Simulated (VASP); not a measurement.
Write the native input for VASP 6.6.1 that does the following.

| Item | Value |
| --- | --- |
| Task | single point |
| Functional | PBEsol |
| Potentials or basis | VASP PAW PBE potentials, release 64 (Mn_pv) |
| Cutoff | 520 eV |
| k mesh | 21 × 21 × 12 |
| Occupations | gaussian, width 0.15 eV |
| Spin | no spin polarisation |
| Dipole correction | no |
| Further INCAR settings | ALGO = Fast; EDIFF = 1e-07; NBANDS = 20 |

The structure of Mn lies in POSCAR:

```
Mn
1.0
    2.4091363974      0.0000000000      0.0000000000
   -1.2045681987      2.0863733214      0.0000000000
    0.0000000000      0.0000000000      4.0261950000
Mn
2
Direct
    0.6666666667      0.3333333333      0.7500000000
    0.3333333333      0.6666666667      0.2500000000
```

This cell differs from its parent crystal: strain -0.030 along x and y, +0.000 along z.

These files were run (other wordings do the same):

INCAR

```
PREC = Accurate
ENCUT = 520
EDIFF = 1E-7
ISMEAR = 0
SIGMA = 0.15
LREAL = False
LASPH = True
NELM = 60
ALGO = Fast
ISIF = 2
LWAVE = False
LCHARG = True
GGA = PS
LELF = True
LVHAR = True
NBANDS = 20
```

KPOINTS

```
Automatic mesh
0
Gamma
  21 21 12
```

Potentials or basis: VASP PAW PBE potentials, release 64 (Mn_pv).

Run with:

```bash
$ cat potpaw_PBE.64/Mn_pv/POTCAR > POTCAR
$ mpirun -np 1 vasp_std > vasp.out
```

Results of the run:

The pressure is 7.0 GPa and the band gap on the k mesh is zero (band 13 reaches 12.15 eV, above the bottom of band 14 at 10.02 eV).

Caveat: the cell differs from its parent crystal (strain -0.030 along x and y, +0.000 along z); the PAW data sets were made with another functional, which shifts forces and pressure a little; the run has no spin polarisation.

Wall time 2.1 min on 1 thread of Intel(R) Xeon(R) Platinum 8375C CPU @ 2.90GHz (Ice Lake) (shared host), peak memory 0.21 GiB.
